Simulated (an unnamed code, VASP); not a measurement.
**Al6O in VASP and in the unnamed code**

```xyz
7
Lattice="2.8272 -0.0251 0.0013 -1.4354 2.4905 -0.0511 0.0063 -0.2923 14.8141" Properties=species:S:1:pos:R:3 pbc="T T T"
Al    0.0008    1.6845    0.9614
Al    0.0179   -0.3169   12.7587
Al    1.4596    0.5645   10.4504
Al   -0.0230   -0.0682    5.6196
Al   -0.0447    1.4792    7.9953
Al    1.3509    0.7355    3.3106
O     2.8668    0.0143    0.0037
```

Change from the starting cell: cell x1, atoms moved at random (sigma 0.05 Å) and cell strained at random (1.5 %), then relaxed without symmetry.

Alike in both runs: task relaxation of cell and atoms; functional PBE; k mesh 12 × 12 × 2; occupations gaussian, width 0.2 eV; no spin polarisation.

|  | VASP | unnamed code |
| --- | --- | --- |
| version | VASP 6.6.1 | unnamed code |
| potentials or method | VASP PAW PBE potentials, release 64 (Al, O) | scalar-relativistic, plane waves, PAW |
| plane-wave cutoff (eV) | 600 | 420 |
| valence electrons in the cell | 24 | 24 |

|  | VASP | unnamed code | unnamed code less VASP |
| --- | --- | --- | --- |
| gap on the k mesh at the Fermi level, each at its own relaxed structure (eV) | none | none | - |
| relaxed volume (Å³/atom) | 14.92 | 14.92 | +0.007 |
| relaxed length of the cell vector where the two differ most in proportion (Å) | 2.881 | 2.885 | +0.0043 |

A gap of «none» marks a metal or a gap that the smearing closes.

Run times:

|  | VASP | unnamed code |
| --- | --- | --- |
| wall time | not given | 76 s |
| run on | 1 core | 1 thread |
| processor | Intel Xeon 6975P-C (Granite Rapids) | Intel Xeon 6975P-C (Granite Rapids) |
| launch command | `mpirun -np 1 vasp_std > vasp.out` | `dft run input.yaml --threads 1 --pin off --max-ram 2560MiB --backend cpu --events-out ev --progress --plain --runs-dir out` |

Each run was timed once on a host shared with other jobs, which can slow it. The unnamed code's time covers its whole relaxation, of 5 steps. The unnamed code was a development build.
